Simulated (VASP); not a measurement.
# MgO (P1) in VASP: notebook

MgO is run at these levels: PBE; tasks: single point.

Program: VASP 6.6.1. These are calculated values, not measurements. Logs are shortened: lines on timing, memory, paths and dates and some standing lists are left out, and cuts for length are marked.

## Step 1: The cell of the first run

The typed cell holds 16 atoms: a = 6.119 Å, b = 6.119 Å, c = 6.119 Å, α = 60.00°, β = 60.00°, γ = 60.00°.

## Step 2: Single point, PBE

INCAR reads:

```
SYSTEM = MgO
  PREC = Accurate
  ENCUT = 520
  EDIFF = 1E-7
  ISMEAR = -1
  SIGMA = 0.1034
  LREAL = Auto
  LASPH = .TRUE.
  NELM = 100
  ALGO = Normal
  ISIF = 2
  LWAVE = .FALSE.
  LCHARG = .TRUE.
  GGA = PE
  LELF = .TRUE.
  LVHAR = .TRUE.
  NBANDS = 46
```

KPOINTS reads:

```
Automatic mesh
0
Gamma
  2 2 2
  0.5 0.5 0.5
```

POSCAR reads:

```
MgO
1.0
    4.3264946021      0.0000000000      4.3264946021
    0.0000000000     -4.3264946021      4.3264946021
    4.3264946021     -4.3264946021      0.0000000000
Mg O
8 8
Direct
   -0.0040770882      0.0174812422      0.5061791823
    0.0019231504      0.5664154761      0.4435529630
    0.5162793914      0.0489826105      0.4771111927
    0.5015046128      0.5388861456      0.4891403306
   -0.0146483483      0.0889052305     -0.0391416182
    0.0058215720      0.5011116850     -0.0040977747
    0.4688914899      0.0276227087      0.0348780049
    0.4920647535      0.5707240450     -0.0522343192
    0.7311658261      0.7831869242      0.2531441966
    0.7612610908      0.3050712231      0.2124891129
    0.2126411991      0.8452061857      0.2343927575
    0.3028799572      0.3112294418      0.1934999525
    0.7615480436      0.7912815836      0.7044489316
    0.7944669568      0.2983574738      0.6720766504
    0.2064277393      0.8090805194      0.7593892521
    0.2693955748      0.2979115008      0.6972403244
```

Potentials or basis: VASP PAW PBE potentials, release 64 (Mg, O).

The run is started by

```console
$ cat potpaw_PBE.64/Mg/POTCAR potpaw_PBE.64/O/POTCAR > POTCAR
$ mpirun -np 1 vasp_std > vasp.out
```

OUTCAR:

```text
SYSTEM = MgO
   PREC = Accurate
   ENCUT = 520
   EDIFF = 1E-7
   ISMEAR = -1
   LREAL = Auto
   LASPH = .TRUE.
   NELM = 100
   ISIF = 2
   GGA = PE

 ion  position               nearest neighbor table
   1  0.996  0.017  0.506-  11 1.95  14 1.97  13 2.00  15 2.02  10 2.30  12 2.60   7 2.89   3 2.93
                             2 2.95   5 2.99   4 3.01   6 3.04   6 3.08   4 3.11   5 3.17   3 3.20
   2  0.002  0.566  0.444-   9 2.01  14 2.07  13 2.10  11 2.14  12 2.21  16 2.26   6 2.95   1 2.95
                             3 2.97   4 3.02   8 3.02   5 3.05   5 3.08   8 3.10   4 3.12   3 3.16
   3  0.516  0.049  0.477-  16 2.03  13 2.05   9 2.13  12 2.16  10 2.17  15 2.39   8 2.91   7 2.93
                             1 2.93   2 2.97   4 2.99   5 3.02   5 3.11   4 3.13   2 3.16   1 3.20
   4  0.502  0.539  0.489-   9 2.05  16 2.05  14 2.09  10 2.21  15 2.34  11 2.36   8 2.88   7 2.89
                             3 2.99   1 3.01   2 3.02   6 3.06   6 3.07   1 3.11   2 3.12   3 3.13
   5  0.985  0.089  0.961-  10 2.03  15 2.10  14 2.10  16 2.15  11 2.17   9 2.43   6 2.70   8 2.99
                             1 2.99   3 3.02   7 3.03   2 3.05   2 3.08   3 3.11   8 3.14   7 3.15
   6  0.006  0.501  0.996-  10 1.91  12 2.19  16 2.19  15 2.23  13 2.33   9 2.33   5 2.70   7 2.87
                             2 2.95   1 3.04   4 3.06   8 3.06   4 3.07   1 3.08   8 3.10   2 3.21
   7  0.469  0.028  0.035-  11 1.92  12 1.98   9 2.08  16 2.36  13 2.47  14 2.62   6 2.87   1 2.89
                             4 2.89   3 2.93   8 3.02   5 3.03   5 3.15   8 3.16   3 3.22   1 3.23
   8  0.492  0.571  0.948-  12 1.96  15 2.07  13 2.13  10 2.31  14 2.38  11 2.43   4 2.88   3 2.91
                             5 2.99   2 3.02   7 3.02   6 3.06   6 3.10   2 3.10   5 3.14   7 3.16
   9  0.731  0.783  0.253-   2 2.01   4 2.05   7 2.08   3 2.13   6 2.33   5 2.43
  10  0.761  0.305  0.212-   6 1.91   5 2.03   3 2.17   4 2.21   1 2.30   8 2.31
  11  0.213  0.845  0.234-   7 1.92   1 1.95   2 2.14   5 2.17   4 2.36   8 2.43
  12  0.303  0.311  0.193-   8 1.96   7 1.98   3 2.16   6 2.19   2 2.21   1 2.60
  13  0.762  0.791  0.704-   1 2.00   3 2.05   2 2.10   8 2.13   6 2.33   7 2.47
  14  0.794  0.298  0.672-   1 1.97   2 2.07   4 2.09   5 2.10   8 2.38   7 2.62
  15  0.206  0.809  0.759-   1 2.02   8 2.07   5 2.10   6 2.23   4 2.34   3 2.39
  16  0.269  0.298  0.697-   3 2.03   4 2.05   5 2.15   6 2.19   2 2.26   7 2.36

  LATTYP: Found a face centered cubic cell.
 ALAT       =     8.6529892042

  Lattice vectors:

 A1 = (   4.3264946021,   0.0000000000,   4.3264946021)
 A2 = (   0.0000000000,  -4.3264946021,   4.3264946021)
 A3 = (   4.3264946021,  -4.3264946021,   0.0000000000)

Analysis of symmetry for initial positions (statically):
=====================================================================
 Subroutine PRICEL returns:
 Original cell was already a primitive cell.

 Routine SETGRP: Setting up the symmetry group for a
 face centered cubic supercell.

 Subroutine GETGRP returns: Found  1 space group operations
 (whereof  1 operations were pure point group operations)
 out of a pool of 48 trial point group operations.

The static configuration has the point symmetry C_1 .

Analysis of symmetry for dynamics (positions and initial velocities):
=====================================================================
 Subroutine PRICEL returns:
 Original cell was already a primitive cell.

 Routine SETGRP: Setting up the symmetry group for a
 face centered cubic supercell.

 Subroutine GETGRP returns: Found  1 space group operations
 (whereof  1 operations were pure point group operations)
 out of a pool of 48 trial point group operations.

The dynamic configuration has the point symmetry C_1 .

 Subroutine INISYM returns: Found  1 space group operations
 (whereof  1 operations are pure point group operations),
 and found     1 'primitive' translations

----------------------------------------------------------------------------------------

                                     Primitive cell

  volume of cell :     161.9715

  direct lattice vectors                    reciprocal lattice vectors
     4.326494602  0.000000000  4.326494602     0.115567000  0.115567000  0.115567000
     0.000000000 -4.326494602  4.326494602    -0.115567000 -0.115567000  0.115567000
     4.326494602 -4.326494602  0.000000000     0.115567000 -0.115567000 -0.115567000

  length of vectors
     6.118587344  6.118587344  6.118587344     0.200167915  0.200167915  0.200167915

  position of ions in fractional coordinates (direct lattice)
     0.995922912  0.017481242  0.506179182
     0.001923150  0.566415476  0.443552963
     0.516279391  0.048982610  0.477111193
     0.501504613  0.538886146  0.489140331
     0.985351652  0.088905231  0.960858382
     0.005821572  0.501111685  0.995902225
[... 8 lines left out ...]
     0.206427739  0.809080519  0.759389252
     0.269395575  0.297911501  0.697240324

[... 77 lines left out ...]
   PSTRESS=    0.0 pullay stress
   NELECT =      64.0000    total number of electrons
   NUPDOWN=      -1.0000    fix difference up-down
   EMIN   =  10.00;   EMAX   =-10.00  energy-range for DOS
   EFERMI =   0.00;   METHOD = LEGACY
   ISMEAR =    -1;   SIGMA  =   0.10  broadening in eV -4-tet -1-fermi 0-gaus
   EFERMI_NEDOS =   21; number of points for ismear=-14 and -15
   IALGO  =     38    algorithm
   IMIX   =      4    mixing-type and parameters
     AMIX     =   0.40;   BMIX     =  1.00
     AMIX_MAG =   1.60;   BMIX_MAG =  1.00
  volume/ion in A,a.u.               =      10.12        68.31
  Fermi-wavevector in a.u.,A,eV,Ry     =   1.201311  2.270148 19.635210  1.443147
  Thomas-Fermi vector in A             =   2.337123
   LORBIT       =      0    0 simple, 1 ext, 2 COOP (PROOUT), +10 PAW based schemes
   GGA     = PE    functional components
   LHFCALC =     F    Hartree Fock is set to
   AEXX    =    0.0000 exact exchange contribution
   IVDW    =     0    specifies the selected vdW correction
   LEPSILON=     F    determine dielectric tensor
   LRPA    =     F    only Hartree local field effects (RPA)
 non-spin polarized calculation
  energy-cutoff  :      520.00
  volume of cell :      161.97
 maximum number of plane-waves:      4370
 NGX is ok and might be reduce to    48

 number of electron      64.0000002 magnetization

 Free energy of the ion-electron system (eV)
  ---------------------------------------------------
  ext. energy  EPLUGINS =         0.00000000
  ---------------------------------------------------
  free energy    TOTEN  =       -93.05089234 eV

  energy without entropy =      -93.05089234  energy(sigma->0) =      -93.05089234

 E-fermi :   4.9527     XC(G=0): -10.6754

 val. band max:        2.6359384875   @ k =   0.2500   0.2500   0.2500
 cond. band min:       7.2958864256   @ k =   0.0000   0.2500   0.0000
 fundamental gap:      4.6599479382
 Fermi energy:         4.9526897236

 k-point     1 :       0.2500    0.2500    0.2500
  band No.  band energies     occupation
      1     -14.2084      2.00000
      2     -13.4677      2.00000
      3     -13.3104      2.00000
      4     -13.2272      2.00000
      5     -13.1605      2.00000
      6     -13.0220      2.00000
[... 36 lines left out ...]
     43      12.6384      0.00000
     44      13.6404      0.00000

 k-point     2 :       0.2500    0.0000    0.0000
  band No.  band energies     occupation
      1     -14.2073      2.00000
      2     -13.4812      2.00000
      3     -13.3113      2.00000
      4     -13.1958      2.00000
      5     -13.1813      2.00000
      6     -12.9923      2.00000
[... 36 lines left out ...]
     43      12.4129      0.00000
     44      13.6436      0.00000

 k-point     3 :       0.0000    0.0000   -0.2500
  band No.  band energies     occupation
      1     -14.2117      2.00000
      2     -13.4358      2.00000
      3     -13.3338      2.00000
      4     -13.2225      2.00000
      5     -13.1811      2.00000
      6     -12.9987      2.00000
[... 600 lines left out ...]
     43      13.3435      0.00000
     44      13.5611      0.00000

 k-point    16 :       0.5000    0.2500    0.0000
  band No.  band energies     occupation
      1     -13.9144      2.00000
      2     -13.6229      2.00000
      3     -13.4628      2.00000
      4     -13.2365      2.00000
      5     -13.1312      2.00000
      6     -13.1003      2.00000
[... 36 lines left out ...]
     43      13.1442      0.00000
     44      13.3512      0.00000
 [bands above 44 left out]

------------------------ aborting loop because EDIFF is reached ----------------------------------------

  FORCE on cell =-STRESS in cart. coord.  units (eV):
  Direction    XX          YY          ZZ          XY          YZ          ZX
  --------------------------------------------------------------------------------------
  -------------------------------------------------------------------------------------
  Total       -3.1295024     -1.6216979      1.6141106      0.0228681     -1.1476007     -0.0951183
  in kB      -30.9561811    -16.0413918     15.9663399      0.2262051    -11.3517522     -0.9408838
  external PRESSURE =     -10.3437443 kB  Pullay stress =       0.0000000 kB

 VOLUME and BASIS-vectors are now :
 -----------------------------------------------------------------------------
  energy-cutoff  :      520.00
  volume of cell :      161.97
      direct lattice vectors                 reciprocal lattice vectors
     4.326494602  0.000000000  4.326494602     0.115567000  0.115567000  0.115567000
     0.000000000 -4.326494602  4.326494602    -0.115567000 -0.115567000  0.115567000
     4.326494602 -4.326494602  0.000000000     0.115567000 -0.115567000 -0.115567000

 POSITION                                       TOTAL-FORCE (eV/Angst)
 -----------------------------------------------------------------------------------
      6.49884     -2.26561      4.38449        -0.235675     -0.837813      0.025277
      1.92735     -4.36962      2.45891         0.789285      0.102737     -0.141128
      4.29790     -2.27614      2.44560        -0.639866     -0.032373      0.075251
      4.28602     -4.44775      4.50125         0.050191      0.445474     -0.063144
      8.42027     -4.54180      4.64777         0.042095      1.236071     -0.589898
      4.33395     -6.47682      2.19324        -0.660365     -0.870143      2.146341
[... 8 lines left out ...]
      4.17860     -6.78598      4.39359         0.841442      1.288297      0.591440
      4.18215     -4.30552      2.45445         0.473956     -1.182676     -0.320031
 -----------------------------------------------------------------------------------
    total drift:                               -0.002878     -0.002712      0.004503

  FREE ENERGIE OF THE ION-ELECTRON SYSTEM (eV)
  ---------------------------------------------------
  free  energy   TOTEN  =       -93.0508923425 eV

  energy  without entropy=      -93.0508923420  energy(sigma->0) =      -93.05089234
```

It took 5.2 min on 1 thread of Intel Xeon Platinum 8124M at 3.00GHz (Skylake/Cascade Lake), shared host; peak memory 0.35 GiB.

What came out:

| Item | Value |
| --- | --- |
| Free energy | -93.0509 eV |
| Pressure | -1.0 GPa |
| Largest force | 2.408 eV/Å |
| Band gap on the k mesh | 4.66 eV |

Forces on the atoms (eV/Å):
```
Mg  -0.236 -0.838  0.025
Mg   0.789  0.103 -0.141
Mg  -0.640 -0.032  0.075
Mg   0.050  0.445 -0.063
Mg   0.042  1.236 -0.590
Mg  -0.660 -0.870  2.146
Mg  -0.049  1.236  1.775
Mg   0.547 -0.026  0.426
O   -0.986  0.050  0.540
O   -0.403 -0.125 -0.752
O    0.489  1.725 -0.509
O   -0.640 -0.418 -1.273
O    0.271 -0.827 -1.171
O    0.109 -1.765 -0.761
O    0.841  1.288  0.591
O    0.474 -1.183 -0.320
```

Caveat: the k points lie up to 0.63 Å⁻¹ apart; the atoms stand as in a frame of molecular dynamics; a shifted mesh leaves out Γ, where band edges can lie; forces of over 1 eV/Å act on the atoms, so gaps and moduli don't describe the material at rest.

## Step 3: Single point, PBE

INCAR reads:

```
SYSTEM = MgO
ALGO = Normal
EDIFF = 1E-7
ENCUT = 520
GGA = PE
ISIF = 2
ISMEAR = -1
LASPH = .True.
LCHARG = .False.
LREAL = Auto
LWAVE = .False.
NBANDS = 46
NELM = 80
PREC = Accurate
SIGMA = 0.1034
```

KPOINTS is that of step 2.

POSCAR reads:

```
MgO
1.0
    4.3264946021      0.0000000000      4.3264946021
    0.0000000000     -4.3264946021      4.3264946021
    4.3264946021     -4.3264946021      0.0000000000
Mg O
8 8
Direct
    0.0055858154      0.0849630090      0.4993777177
   -0.0142247953      0.5903898502      0.5077758560
    0.4942845645      0.0655735245      0.4900603595
    0.4851105093      0.5811825118      0.5086741583
    0.0049924944      0.0772237182     -0.0158428488
   -0.0648245348      0.6407385782     -0.0409100245
    0.4516687711      0.1541209597     -0.0326764536
    0.4605342623      0.5759873129      0.0160492515
    0.7334887228      0.9005412830      0.1765715828
    0.7592364725      0.3664318682      0.2016816338
    0.2251680840      0.8107118632      0.2681786542
    0.2093342494      0.3594733481      0.2367633833
    0.7139970771      0.8856237792      0.7195112409
    0.7253051924      0.3679840486      0.7236743109
    0.2621568046      0.8474287702      0.7187721900
    0.2440708003      0.3689823164      0.7137512661
```

Potentials or basis: VASP PAW PBE potentials, release 64 (Mg, O).

The run is started by

```console
$ cat potpaw_PBE.64/Mg/POTCAR potpaw_PBE.64/O/POTCAR > POTCAR
$ mpirun -np 1 vasp_std > vasp.out
```

Run time: 5.6 min. Hardware: 1 thread of Intel Xeon Platinum 8124M at 3.00GHz (Skylake/Cascade Lake), shared host; peak memory 0.35 GiB.

It converged, with:

```yaml
Free_energy: -93.0346 eV
Pressure: -1.9 GPa
Largest_force: 2.192 eV/Å
Band_gap_on_the_k_mesh: 4.51 eV (least direct gap 4.53 eV)
```

Forces in eV/Å, atoms in the order of the input:
```
Mg  -1.925  0.138  0.181
Mg  -0.935  0.683 -0.143
Mg  -0.726 -0.106  1.810
Mg  -1.414  1.163  1.206
Mg  -0.130 -1.246  0.163
Mg   1.643 -0.528 -0.274
Mg   1.485  0.855 -0.549
Mg   0.455 -0.229  0.876
O    0.683 -0.329 -1.321
O   -0.216 -0.127 -1.207
O   -0.906 -0.275  1.524
O    0.649  0.308  0.167
O    0.796  0.601  0.018
O    0.627 -0.004  0.300
O   -0.377 -0.769 -1.136
O    0.290 -0.135 -1.614
```

Stress tensor (GPa, compression positive):
```
-1.07 -0.94 -0.59
-0.94 -6.79 -1.10
-0.59 -1.10  2.03
```

Levels at points of the mesh, in eV from the valence-band top:
| k point | band 30 | band 31 | band 32 | band 33 | band 34 | band 35 |
| --- | --- | --- | --- | --- | --- | --- |
| (0.25, 0.25, 0.25) | -0.43 | -0.16 | -0.06 | 4.51 | 6.76 | 7.53 |

Caveat: the k points lie up to 0.63 Å⁻¹ apart; the atoms stand as in a frame of molecular dynamics; a shifted mesh leaves out Γ, where band edges can lie; forces of over 1 eV/Å act on the atoms, so gaps and moduli don't describe the material at rest.

## Step 4: Single point, PBE

INCAR reads:

```
SYSTEM = MgO
ALGO = Normal ; EDIFF = 1E-7
ENCUT = 520 ; GGA = PE
ISIF = 2 ; ISMEAR = -1
LASPH = .True. ; LCHARG = .False.
LREAL = Auto ; LWAVE = .False.
NBANDS = 46 ; NELM = 60
PREC = Accurate ; SIGMA = 0.1034
```

KPOINTS is that of step 3.

POSCAR reads:

```
MgO
1.0
    4.3264946021      0.0000000000      4.3264946021
    0.0000000000     -4.3264946021      4.3264946021
    4.3264946021     -4.3264946021      0.0000000000
Mg O
8 8
Direct
    0.0001548598      0.0811721803      0.5028306285
   -0.0089134515      0.5759584211      0.4982206609
    0.4683885423      0.1413692969      0.4719641853
    0.4841929073      0.5771247233      0.4904409216
   -0.0292149908      0.0804192613      0.0022122991
    0.0042311390      0.6362273048     -0.0626987954
    0.4523048518      0.1197964051     -0.0585576831
    0.5041245166      0.5978114473     -0.0153757270
    0.7981764263      0.8321233079      0.2143122979
    0.7299034878      0.3589865799      0.2315857506
    0.2689286841      0.8409065155      0.2624465311
    0.2609343369      0.3449968479      0.1979949310
    0.7398541532      0.8782079604      0.6884862398
    0.7725801850      0.3326639999      0.7521941662
    0.2536538470      0.8150163872      0.7347282945
    0.2280763275      0.3418585104      0.7306178074
```

The run is started by

```console
$ cat potpaw_PBE.64/Mg/POTCAR potpaw_PBE.64/O/POTCAR > POTCAR
$ mpirun -np 1 vasp_std > vasp.out
```

Wall time 5.1 min (1 thread of Intel Xeon Platinum 8124M at 3.00GHz (Skylake/Cascade Lake), shared host); peak memory 0.35 GiB.

The run converged. Its results:

* Free energy: -92.2027 eV
* Pressure: 0.0 GPa
* Largest force: 3.651 eV/Å
* Band gap on the k mesh: 4.15 eV (least direct gap 4.16 eV)

Forces on the atoms (eV/Å):
```
Mg  -1.169  0.496  1.172
Mg  -1.844  0.045  0.771
Mg   0.275  2.790 -0.428
Mg   0.515 -0.153  2.257
Mg   0.524 -0.749  1.298
Mg   1.245 -1.002 -2.907
Mg   3.507 -1.012  0.026
Mg  -0.454  0.338 -0.436
O   -0.190 -0.147 -2.230
O    0.396  0.001  0.096
O   -2.087  1.116 -0.278
O    0.700 -0.846 -0.386
O    1.141 -0.890 -0.954
O   -1.987  0.757 -0.606
O   -0.030 -0.587  2.114
O   -0.543 -0.158  0.492
```

Stress tensor (GPa, compression positive):
```
 1.13  0.77 -0.67
 0.77 -4.12 -0.51
-0.67 -0.51  2.90
```

Levels at points of the mesh, in eV from the valence-band top:
```
           k point  band 28  band 29  band 30  band 31  band 32  band 33  band 34  band 35  band 36  band 37
(0.25, 0.25, 0.25)    -0.88    -0.81    -0.70    -0.37    -0.01     4.17     6.48     7.02     7.25     7.49
```

Caveat: the k points lie up to 0.63 Å⁻¹ apart; the atoms stand as in a frame of molecular dynamics; a shifted mesh leaves out Γ, where band edges can lie; forces of over 1 eV/Å act on the atoms, so gaps and moduli don't describe the material at rest. A k mesh can miss the band edges.

## Step 5: Overview

| cell | gap on the mesh (eV) | pressure (GPa) | largest force (eV/Å) |
| --- | --- | --- | --- |
| as given, atomic positions A | 4.66 | -1.0 | 2.41 |
| as given, atomic positions B | 4.51 | -1.9 | 2.19 |
| as given, atomic positions C | 4.15 | 0.0 | 3.65 |

Alike in all rows: task single point; level PBE; potentials or basis VASP PAW PBE potentials, release 64 (Mg, O); no spin polarisation; k mesh 2 × 2 × 2, shifted; cutoff (eV) 520; smearing fermi-dirac 0.1034 eV.

Caveats: all runs use coarse meshes; the atoms stand as in a frame of molecular dynamics; a shifted mesh leaves out Γ, where band edges can lie; forces of over 1 eV/Å act on the atoms, so gaps and moduli don't describe the material at rest.

Absolute energies hang on the potentials; compare differences alone.
